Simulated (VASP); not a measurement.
KI:

```xyz
2
Lattice="4.2909 0.0000 0.0000 0.0000 4.2909 0.0000 0.0000 0.0000 4.2909" Properties=species:S:1:pos:R:3 pbc="T T T"
K     0.0000    0.0000    0.0000
I     2.1455    2.1455    2.1455
```

Base run:

| Item | Value |
| --- | --- |
| Program | VASP 6.6.1 |
| Functional | PBE |
| Potentials or basis | VASP PAW PBE potentials, release 64 (K_sv, I) |
| Cutoff | 500 eV |
| k mesh | 6 × 6 × 6 |
| Occupations | gaussian, width 0.01 eV |
| Spin | no spin polarisation |

Its results: band gap on the k mesh 3.33 eV (least direct gap 3.69 eV); pressure 0.5 GPa.

**Question.** The run is repeated on the same cell with these changes: k mesh from 6 × 6 × 6 to 2 × 2 × 2. What comes out?

**Answer.** Band gap on the k mesh 3.23 eV (least direct gap 3.60 eV); pressure 2.4 GPa.

Caveats: some runs use coarse meshes; spin-orbit coupling is left out, which moves the levels of the heavy elements.

A k mesh can miss the band edges.

Timing: of two timed runs behind this (PBE single point; inputs of 2 atoms), the shorter needed 11 s of wall time and the longer 18 s, on one MPI rank of Intel Xeon Platinum 8375C (Ice Lake). Launch command: `mpirun -np 1 vasp_std > vasp.out`. The hosts were shared, so the times are rough.
